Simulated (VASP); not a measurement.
Write the native input for VASP 6.6.1 that does the following.

* Task: single point
* Functional: PBE
* Potentials or basis: VASP PAW PBE potentials, release 64 (Mo_sv, S, Se)
* Cutoff: 400 eV
* k mesh: 12 × 12 × 1
* Occupations: fermi-dirac, width 0.02 eV
* Spin: non-collinear spin, zero start, spin-orbit coupling
* Starting moments: [[0.0, 0.0, 0.0], [0.0, 0.0, 0.0], [0.0, 0.0, 0.0]] μB
* Dipole correction: yes
* Further INCAR settings: ALGO = Normal; EDIFF = 1e-06; NBANDS = 39; NELMDL = -8

The structure of MoSeS lies in POSCAR:

```
MoSeS
1.0
    3.2525386376      0.0000000000      0.0000000000
   -1.6262693188      2.8167810870      0.0000000000
    0.0000000000      0.0000000000     30.2913619384
Mo S Se
1 1 1
Direct
    0.0000000000      0.0000000000      0.2996197720
    0.3333333333      0.6666666667      0.3495396330
    0.6666666667      0.3333333333      0.2421838122
```

These files were run (other wordings do the same):

INCAR

```
ALGO = Normal
DIPOL = 0.5 0.5 0.297
EDIFF = 1E-6
ENCUT = 400
GGA = PE
GGA_COMPAT = F
IDIPOL = 3
ISIF = 2
ISMEAR = -1
LASPH = T
LCHARG = F
LDIPOL = T
LMAXMIX = 4
LNONCOLLINEAR = T
LORBIT = 11
LORBMOM = T
LREAL = F
LSORBIT = T
LWAVE = F
MAGMOM = 0 0 0 0 0 0 0 0 0
NBANDS = 39
NELM = 200
NELMDL = -8
PREC = Accurate
SIGMA = 0.02
```

KPOINTS

```
k-points
0
Gamma
  12 12 1
```

Potentials or basis: VASP PAW PBE potentials, release 64 (Mo_sv, S, Se).

Run with:

```sh
$ cat potpaw_PBE.64/Mo_sv/POTCAR potpaw_PBE.64/S/POTCAR potpaw_PBE.64/Se/POTCAR > POTCAR
$ mpirun -np 1 vasp_ncl > vasp.out
```

Results of the run:

- Largest force: 0.367 eV/Å
- Net moment: 0.00 μB per cell
- Valence electrons inside the program's atomic spheres: Mo 12.38; S 3.69; Se 3.84

Wall time 12 min on 1 thread of Intel(R) Xeon(R) 6975P-C (Granite Rapids) (shared host), peak memory 1 GiB.
